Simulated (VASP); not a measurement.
Runs of VASP 6.6.1 on NbAs. The structure is that of space group I4_1md (No. 109), or close to it. The cells are those of the table. 

| task | potentials or basis | cell | cutoff (eV) | gap on the mesh (eV) | pressure (GPa) | largest force (eV/Å) |
| --- | --- | --- | --- | --- | --- | --- |
| single point | VASP PAW LDA potentials, release 64 (Nb_sv, As) | a = 6.437 Å, angles 148.9, 148.9, 44.6°, 4 atoms | 520 | none | -8.1 | 0.14 |
| electric field gradients | VASP PAW LDA potentials, release 64 (Nb_sv, As) | a = 6.413 Å, angles 148.4, 148.4, 45.4°, 4 atoms | 520 | none | (a) | 0.23 |
| single point | VASP PAW LDA potentials, release 64 (Nb_sv, As) | a = 6.383 Å, angles 148.6, 148.6, 45.0°, 4 atoms | 520 | none | (b) | 0.21 |
| electric field gradients | VASP PAW LDA potentials, release 64 (Nb_sv, As_d) | a = 6.383 Å, angles 148.6, 148.6, 45.0°, 4 atoms | 400 | none | -7.1 | 0.21 |
| electric field gradients | VASP PAW LDA potentials, release 64 (Nb_sv, As) | a = 6.244 Å, angles 148.4, 148.4, 45.4°, 4 atoms | 520 | none | 2.1 | 0.33 |

Alike in all rows: level LDA; no spin polarisation; k mesh 15 × 15 × 15; smearing fermi-dirac 0.08 eV.

**Question.** Fill in the values left out.

**Answer.** (a) -11.1; (b) -6.7.

Caveats: the cell stands under tension (at least some runs).

A k mesh can miss the band edges, and the runs leave out spin-orbit coupling on As, Nb.

A gap of «none» marks levels without a gap at the run's occupations.

The runs don't all hold the same shells in valence.

Time and hardware: 5 timed runs behind this (inputs of 4 atoms) needed 23 to 43 min of wall time each (median 32 min), on one MPI rank of various AMD EPYC and Intel Xeon processors. Launch command: `mpirun -np 1 vasp_std > vasp.out`. The hosts were shared with other jobs.
